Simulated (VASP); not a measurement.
# Pd (P6_3/mmc) in VASP: a series of runs, part 2 of 2

VASP 6.6.1. The steps go on from the part before.

**5. Single point, PBEsol**

This run uses another cell than the first one, of 14.73 Å³/atom.

INCAR

```
SYSTEM = Pd
PREC = Accurate ; ENCUT = 520
EDIFF = 1E-7 ; ISMEAR = 0
SIGMA = 0.1 ; LREAL = .False.
LASPH = .True. ; NELM = 100
ALGO = Fast ; ISIF = 2
LWAVE = .False. ; LCHARG = .False.
GGA = PS ; NBANDS = 28
```

KPOINTS

```
Automatic mesh
0
Gamma
  18 18 6
  0 0 0
```

POSCAR

```
Pd
1.0
    2.7415817886      0.0000000000      0.0000000000
   -1.3707908943      2.3742794754      0.0000000000
    0.0000000000      0.0000000000      9.0515493213
Pd
4
Direct
    0.0000000000      0.0000000000      0.0000000000
    0.3333333333      0.6666666667      0.2500000000
    0.0000000000      0.0000000000      0.5000000000
    0.6666666667      0.3333333333      0.7500000000
```

Potentials or basis: VASP PAW PBE potentials, release 64 (Pd).

Started as:

```
$ cat potpaw_PBE.64/Pd/POTCAR > POTCAR
$ mpirun -np 1 vasp_std > vasp.out
```

OUTCAR:

```text
SYSTEM = Pd
   PREC = Accurate
   ENCUT = 520
   EDIFF = 1E-7
   ISMEAR = 0
   LREAL = .False.
   LASPH = .True.
   NELM = 100
   ISIF = 2
   GGA = PS

 ion  position               nearest neighbor table
   1  0.000  0.000  0.000-   2 2.76   4 2.76   2 2.76   4 2.76   4 2.76   2 2.76
   2  0.333  0.667  0.250-   1 2.76   3 2.76   1 2.76   3 2.76   1 2.76   3 2.76
   3  0.000  0.000  0.500-   2 2.76   4 2.76   2 2.76   4 2.76   4 2.76   2 2.76
   4  0.667  0.333  0.750-   1 2.76   3 2.76   1 2.76   3 2.76   1 2.76   3 2.76

  LATTYP: Found a hexagonal cell.
 ALAT       =     2.7415817886
 C/A-ratio  =     3.3015791683

  Lattice vectors:

 A1 = (   2.7415817886,   0.0000000000,   0.0000000000)
 A2 = (  -1.3707908943,   2.3742794754,   0.0000000000)
 A3 = (   0.0000000000,   0.0000000000,   9.0515493213)

Analysis of symmetry for initial positions (statically):
=====================================================================
 Subroutine PRICEL returns:
 Original cell was already a primitive cell.

 Routine SETGRP: Setting up the symmetry group for a
 hexagonal supercell.

 Subroutine GETGRP returns: Found 24 space group operations
[... 172 lines left out ...]
 E-fermi :   9.6613     XC(G=0): -13.3876

 val. band max:        9.6590346492   @ k =   0.2778   0.1667   0.3333
 cond. band min:       9.6620940063   @ k =   0.5000   0.0000   0.0000
 fundamental gap:      0.0030593571
 Fermi energy:         9.6613170368

 k-point     1 :       0.0000    0.0000    0.0000
  band No.  band energies     occupation
      1       2.3927      2.00000
      2       4.0616      2.00000
      3       4.0693      2.00000
      4       4.2847      2.00000
      5       6.6956      2.00000
      6       6.7209      2.00000
[... 733 lines left out ...]
     27      19.8354      0.00000
     28      20.4275      0.00000

 [... further k-points ...]

------------------------ aborting loop because EDIFF is reached ----------------------------------------

  FORCE on cell =-STRESS in cart. coord.  units (eV):
  Direction    XX          YY          ZZ          XY          YZ          ZX
  --------------------------------------------------------------------------------------
  -------------------------------------------------------------------------------------
  Total       -0.8598319     -0.8598319     -0.8608529      0.0000000     -0.0000000      0.0000000
  in kB      -23.3812735    -23.3812734    -23.4090374      0.0000000     -0.0000000      0.0000000
  external PRESSURE =     -23.3905281 kB  Pullay stress =       0.0000000 kB

 VOLUME and BASIS-vectors are now :
 -----------------------------------------------------------------------------
  energy-cutoff  :      520.00
  volume of cell :       58.92
      direct lattice vectors                 reciprocal lattice vectors
     2.741581789  0.000000000  0.000000000     0.364752934  0.210590204  0.000000000
    -1.370790894  2.374279475  0.000000000     0.000000000  0.421180409  0.000000000
     0.000000000  0.000000000  9.051549321     0.000000000  0.000000000  0.110478324

 POSITION                                       TOTAL-FORCE (eV/Angst)
 -----------------------------------------------------------------------------------
      0.00000      0.00000      0.00000         0.000000      0.000000     -0.000000
     -0.00000      1.58285      2.26289        -0.000000      0.000000      0.000000
      0.00000      0.00000      4.52577         0.000000      0.000000     -0.000000
      1.37079      0.79143      6.78866        -0.000000     -0.000000      0.000000
 -----------------------------------------------------------------------------------
    total drift:                                0.000000     -0.000000      0.000000

  FREE ENERGIE OF THE ION-ELECTRON SYSTEM (eV)
  ---------------------------------------------------
  free  energy   TOTEN  =       -23.7989654885 eV

  energy  without entropy=      -23.7501577842  energy(sigma->0) =      -23.77456164
```

stdout:

```text
POSCAR found type information on POSCAR Pd
 POSCAR found :  1 types and       4 ions
 scaLAPACK will be used
 -----------------------------------------------------------------------------
|                                                                             |
|                                                                             |
|     You enforced a specific xc type in the INCAR file but a different       |
|     I HOPE YOU KNOW WHAT YOU ARE DOING!                                     |
|                                                                             |
 -----------------------------------------------------------------------------

 LDA part: xc-table for (Slater+PW92), standard interpolation
 POSCAR, INCAR and KPOINTS ok, starting setup
 FFT: planning ... GRIDC
 FFT: planning ... GRID_SOFT
 FFT: planning ... GRID
 WAVECAR not read
 entering main loop
```

It took 2.5 min on 1 thread of Intel Xeon Platinum 8488C (Sapphire Rapids), shared host; peak memory 0.3 GiB.

Results:

```yaml
Free_energy: -23.7990 eV
Pressure: -2.3 GPa
Band_gap_on_the_k_mesh: zero (bands 20 and 21 overlap by 0.94 eV)
```

Levels at points of the mesh, in eV from the Fermi level:
```tsv
k point	band 18	band 19	band 20	band 21	band 22	band 23
(0.00, 0.00, 0.00)	-1.06	-1.06	-0.71	-0.71	-0.13	-0.13
(0.50, 0.00, 0.00)	0.18	0.19	0.21	1.36	2.31	3.69
(0.00, 0.00, 0.50)	-1.30	-1.03	-1.03	-0.38	-0.38	-0.38
(0.50, 0.00, 0.50)	0.02	0.18	0.18	2.43	2.43	3.81
```

Caveat: the PAW data sets were made with another functional, which shifts forces and pressure a little.

**6. Relaxation of cell and atoms, PBEsol, target pressure 40 GPa, at which the enthalpy is minimised**

This run uses another cell than the first one, of 12.65 Å³/atom.

INCAR

```
SYSTEM = Pd
PREC = Accurate
ENCUT = 600
EDIFF = 1E-6
ISMEAR = 0
SIGMA = 0.1
LREAL = .False.
LASPH = .True.
NELM = 100
ALGO = Fast
ISIF = 3
LWAVE = .False.
LCHARG = .False.
GGA = PS
IBRION = 2
NSW = 70
EDIFFG = -0.008
PSTRESS = 400.0
```

KPOINTS

```
regular mesh
0
Gamma
  18 18 6
  0 0 0
```

POSCAR

```
Pd
1.0
    2.6066575654      0.0000000000      0.0000000000
   -1.3033287827      2.2574316706      0.0000000000
    0.0000000000      0.0000000000      8.5985101656
Pd
4
Direct
    0.0000000000      0.0000000000      0.0000000000
    0.3333333333      0.6666666667      0.2500000000
    0.0000000000      0.0000000000      0.5000000000
    0.6666666667      0.3333333333      0.7500000000
```

Potentials or basis: VASP PAW PBE potentials, release 64 (Pd).

Started as:

```
$ cat potpaw_PBE.64/Pd/POTCAR > POTCAR
$ mpirun -np 1 vasp_std > vasp.out
```

It took 5.4 min on 1 thread of Intel Xeon Platinum 8488C (Sapphire Rapids), shared host; peak memory 0.32 GiB.

Results (log left out):

| Property | Result |
| --- | --- |
| Free energy | -22.9993 eV |
| Relaxed volume | 12.70 Å³/atom |
| Relaxed cell | a = 2.611 Å, b = 2.611 Å, c = 8.606 Å, α = 90.00°, β = 90.00°, γ = 120.00° |
| Space group after relaxing (to 0.1 Å) | P6_3/mmc (No. 194) |
| Energy change on relaxing (the run minimises the enthalpy) | -13.7 meV/atom |
| Ionic steps | 5 |
| Pressure after relaxing | 40.0 GPa |

Step by step:
| step | energy change (eV) | largest force (eV/Å) | pressure (GPa) | volume (Å³) |
| --- | --- | --- | --- | --- |
| 1 | 0.0000 | 0.0000 | 41.62 | 50.60 |
| 2 | -0.2233 | 0.0000 | 34.49 | 51.54 |
| 3 | -0.0530 | 0.0000 | 40.05 | 50.80 |
| 4 | -0.0548 | 0.0000 | 39.96 | 50.81 |
| 5 | -0.0547 | 0.0000 | 39.97 | 50.81 |

Final structure:
```
CELL_PARAMETERS angstrom
2.61107 0.00000 0.00000
-1.30554 2.26125 0.00000
0.00000 0.00000 8.60583
ATOMIC_POSITIONS crystal
Pd 0.00000 0.00000 0.00000
Pd 0.33333 0.66667 0.25000
Pd 0.00000 0.00000 0.50000
Pd 0.66667 0.33333 0.75000
```

Levels at points of the mesh, in eV from the Fermi level:
```csv
k point,band 16,band 17,band 18,band 19,band 20,band 21,band 22,band 23,band 24
"(0.00, 0.00, 0.00)",-1.95,-1.95,-1.37,-1.37,-0.90,-0.90,-0.16,-0.16,0.46
"(0.50, 0.00, 0.00)",0.02,0.11,0.24,0.26,0.28,1.11,2.20,4.13,4.64
"(0.00, 0.00, 0.50)",-1.67,-1.67,-1.67,-1.49,-1.49,-0.48,-0.48,-0.48,-0.48
"(0.50, 0.00, 0.50)",-0.67,0.04,0.04,0.24,0.24,2.60,2.60,4.14,4.14
```

Caveat: the cell is relaxed towards a set pressure, so the run minimises the enthalpy, not the energy; the highest band is partly filled, so the run has too few bands; the PAW data sets were made with another functional, which shifts forces and pressure a little.

**7. Overview**

```tsv
task	cell	cutoff (eV)	gap on the mesh (eV)	pressure (GPa)
single point	a = 2.612, b = 2.612, c = 8.611 Å, angles 90.0, 90.0, 120.0°, 4 atoms	520	none	39.5
single point	a = 2.662, b = 2.662, c = 8.780 Å, angles 90.0, 90.0, 120.0°, 4 atoms	520	none	19.6
single point	a = 2.724, b = 2.724, c = 8.992 Å, angles 90.0, 90.0, 120.0°, 4 atoms	520	none	1.6
single point	a = 2.742, b = 2.742, c = 9.052 Å, angles 90.0, 90.0, 120.0°, 4 atoms	520	none	-2.3
relaxation of cell and atoms	relaxed to 40 GPa from a = 2.607, b = 2.607, c = 8.599 Å, angles 90.0, 90.0, 120.0°, 4 atoms	600	-	40.0
```

Alike in all rows: level PBEsol; potentials or basis VASP PAW PBE potentials, release 64 (Pd); no spin polarisation; k mesh 18 × 18 × 6; smearing gaussian 0.1 eV.

Caveats: the PAW data sets were made with another functional, which shifts forces and pressure a little; the cell stands under pressure (at least some runs); the cell is relaxed towards a set pressure, so the run minimises the enthalpy, not the energy (at least some runs); the highest band is partly filled, so the run has too few bands (at least some runs).

Absolute energies hang on the potentials; compare differences alone.
